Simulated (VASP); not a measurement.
Input of a VASP 6.6.1 run:

The input INCAR:

```
PREC     = Accurate       # precision mode
ENCUT    = 520            # plane-wave cutoff, eV
EDIFF    = 1E-8           # SCF threshold, eV
ISMEAR   = -1             # smearing method
SIGMA    = 0.02           # smearing width, eV
LREAL    = F              # projectors in reciprocal space
LASPH    = T              # aspherical terms in the spheres
NELM     = 120            # most SCF steps
ALGO     = Normal         # electronic algorithm
ISIF     = 2              # what is computed and relaxed
LWAVE    = F              # write WAVECAR
LCHARG   = F              # write CHGCAR
GGA      = PS             # functional
LEFG     = T            
NBANDS   = 16             # bands
GGA_COMPAT= F
```

The input KPOINTS:

```
regular mesh
0
Gamma
  13 13 13
```

File POSCAR:

```
GaN
1.0
    0.0597750000      2.0223875000      2.0223875000
    2.0223875000      0.0597750000      2.0223875000
    2.0223875000      2.0223875000      0.0597750000
Ga N
1 1
Direct
    0.5000000000      0.5000000000      0.5000000000
    0.0000000000      0.0000000000      0.0000000000
```

Potentials or basis: VASP PAW PBE potentials, release 64 (Ga_d, N).

Run with:

```console
$ cat potpaw_PBE.64/Ga_d/POTCAR potpaw_PBE.64/N/POTCAR > POTCAR
$ mpirun -np 1 vasp_std > vasp.out
```

(1) Predict the pressure.

(2) Estimate the band gap on the k mesh.

Results:

(1) 59.8 GPa.

(2) 1.61 eV (least direct gap 4.91 eV).

Caveat: the cell differs from its parent crystal (equal xy, yz and zx shear strains of +3 %); the cell stands under pressure; without QUAD_EFG the Cq values of the log hold for a quadrupole moment of 1 mb, not for the nuclei; the PAW data sets were made with another functional, which shifts forces and pressure a little.

The VASP run behind this (2 atoms in its input) took 1.7 min of wall time on one MPI rank of AMD EPYC 7R43 (Zen 3). The host was shared, so the time is rough.
